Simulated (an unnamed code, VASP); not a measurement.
## One calculation of Au, two programs

File INCAR:

```
ALGO = Normal ; EDIFF = 1E-7
EDIFFG = -0.005 ; ENCUT = 500
GGA_COMPAT = False ; IBRION = 2
ISIF = 3 ; ISMEAR = -1
LASPH = True ; LCHARG = False
LREAL = False ; LWAVE = False
NELM = 120 ; NELMIN = 4
NSW = 60 ; PREC = Accurate
SIGMA = 0.05
```

Contents of KPOINTS:

```
k-points
0
Gamma
  14 14 14
```

POSCAR

```
Au
1.0
    2.6149805808      0.0000000000      0.0000000000
    0.0000000000      2.6149805808      0.0000000000
    0.0000000000      0.0000000000      2.6149805808
Au
1
Direct
    0.0000000000      0.0000000000      0.0000000000
```

Input for the unnamed code:

```yaml
crystal:
  lattice:
    - [2.6149805808, 0.0, 0.0]
    - [0.0, 2.6149805808, 0.0]
    - [0.0, 0.0, 2.6149805808]
  atoms:
    - { symbol: Au, position: [0.0, 0.0, 0.0] }
kpoints:
  mp_grid: { grid: [14, 14, 14] }
scf:
  occupations: { method: fermi_dirac, width: 0.05 }
hamiltonian:
  xc: lda
  pseudopotentials: { kind: paw }
output:
  forces: true
  stress: true
  write_density: true
  write_potential: true
  elf: true
  volumetric_format: npy
relax:
  f_tol: 0.005
  max_steps: 40
  cell: {}
```

Alike in both runs: task relaxation of cell and atoms; functional LDA; k mesh 14 × 14 × 14; occupations fermi-dirac, width 0.05 eV; no spin polarisation.

```csv
,VASP,unnamed code
version,VASP 6.6.1,unnamed code
potentials or method,"VASP PAW LDA potentials, release 64 (Au)","PAW with the unnamed code's default frozen-core files, scalar-relativistic"
plane-wave cutoff (eV),500,420
valence electrons in the cell,11,19
```

|  | VASP | unnamed code | unnamed code less VASP |
| --- | --- | --- | --- |
| relaxed volume (Å³/atom) | 19.05 | 18.98 | -0.069 |
| relaxed length of the cell vector where the two differ most in proportion (Å) | 2.671 | 2.667 | -0.0032 |

LDA's correlation is that of Perdew and Zunger in VASP and of Perdew and Wang (1992) in the unnamed code. VASP's potentials hold 11 valence electrons a cell and the unnamed code's 19, so a difference there can come from the potentials and not from the codes.

Spin-orbit coupling is off throughout.

How long it took:

- unnamed code: 13 s of wall time on 1 thread of an Arm Neoverse V1, started by `dft run input.yaml --threads 1 --pin off --max-ram 2048MiB --backend cpu --events-out ev --progress --plain --runs-dir out`.

Each run was timed once on a host shared with other jobs, which can slow it. The unnamed code's time covers its whole relaxation, of 7 steps. The unnamed code was a development build. These times show the scale of the cost.
